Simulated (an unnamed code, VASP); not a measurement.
# One calculation of Sc2GaN2, two programs

```
Sc Ga N
1.0
     3.54019    0.00000    0.00000
     0.00000    3.54019    0.00000
     0.00000    0.00000    4.10861
Sc Ga N
2 1 2
Direct
  0.50000 0.50000 0.50000
  0.50000 0.50000 0.00000
  0.00000 0.00000 0.00000
  0.50000 0.50000 0.20546
  0.50000 0.50000 0.79454
```

Alike in both runs: task relaxation of cell and atoms; functional PBE; k mesh 6 × 6 × 4; occupations gaussian, width 0.1 eV; no spin polarisation.

|  | VASP | unnamed code |
| --- | --- | --- |
| version | VASP 6.6.1 | unnamed code |
| potentials or method | VASP PAW PBE potentials, release 64 (Sc_sv, Ga_d, N) | scalar-relativistic, plane waves, PAW |
| plane-wave cutoff (eV) | 600 | 420 |
| valence electrons in the cell | 45 | 45 |

```csv
,VASP,unnamed code,unnamed code less VASP
"gap on the k mesh at the Fermi level, each at its own relaxed structure (eV)",none,none,-
relaxed volume (Å³/atom),23.54,27.02,+3.476
relaxed length of the cell vector where the two differ most in proportion (Å),7.360,7.776,+0.4161
```

A gap of «none» marks a metal or a gap that the smearing closes. One of these differences is far larger than is usual between the two programs; its cause wasn't traced.

The k mesh is coarse, so the values compare programs but aren't converged. Noted on VASP's run: the volume moved by over 15 %.

Run times:

|  | VASP | unnamed code |
| --- | --- | --- |
| wall time | not given | 86 s |
| run on | 1 core | 1 thread |
| processor | Intel Xeon 8259CL | Intel Xeon Gold 6455B (Sapphire Rapids) |
| launch command | `mpirun -np 1 vasp_std > vasp.out` | `dft run input.yaml --threads 1 --pin off --max-ram 2560MiB --backend cpu --events-out ev --progress --plain --runs-dir out` |

Each run was timed once on a shared host, so it is rough. The unnamed code's time covers its whole relaxation, of 29 steps. The unnamed code was a development build.
